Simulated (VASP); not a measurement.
Set up this calculation in VASP 6.6.1, as the native input.

```
Task                   : single point
Functional             : PBE
Potentials or basis    : VASP PAW PBE potentials, release 64 (Si, Ge_d)
Cutoff                 : 500 eV
k mesh                 : 4 × 4 × 4
Occupations            : gaussian, width 0.01 eV
Spin                   : no spin polarisation
Dipole correction      : no
Further INCAR settings : ALGO = Normal; EDIFF = 1e-06; NBANDS = 26
```

The structure of SiGe lies in POSCAR:

```
SiGe
1.0
    1.9627184945      1.1331760511      6.4105976063
   -1.9627184945      1.1331760511      6.4105976063
    0.0000000000     -2.2663521023      6.4105976063
Si Ge
2 2
Direct
    0.1861189418      0.1861189418      0.1861189418
    0.8138810582      0.8138810582      0.8138810582
    0.6889769731      0.6889769731      0.6889769731
    0.3110230269      0.3110230269      0.3110230269
```

One way to write it, as run:

INCAR

```
SYSTEM = SiGe
PREC = Accurate ; ENCUT = 500
EDIFF = 1E-6 ; ISMEAR = 0
SIGMA = 0.01 ; LREAL = .False.
LASPH = .True. ; NELM = 120
ALGO = Normal ; ISIF = 2
LWAVE = .False. ; LCHARG = .False.
GGA = PE ; NBANDS = 26
GGA_COMPAT = .False.
```

KPOINTS

```
Automatic mesh
0
Gamma
  4 4 4
  0 0 0
```

Potentials or basis: VASP PAW PBE potentials, release 64 (Si, Ge_d).

The run is started by

```bash
$ cat potpaw_PBE.64/Si/POTCAR potpaw_PBE.64/Ge_d/POTCAR > POTCAR
$ mpirun -np 1 vasp_std > vasp.out
```

Results of the run:

```yaml
Pressure: 2.3 GPa
Largest_force: 0.077 eV/Å
Band_gap_on_the_k_mesh: 0.51 eV, direct
```

Caveat: the k points lie up to 0.47 Å⁻¹ apart.

Wall time 50 s on 1 thread of Intel(R) Xeon(R) Platinum 8259CL CPU @ 2.50GHz (Skylake/Cascade Lake), on a shared host, peak memory 0.34 GiB.
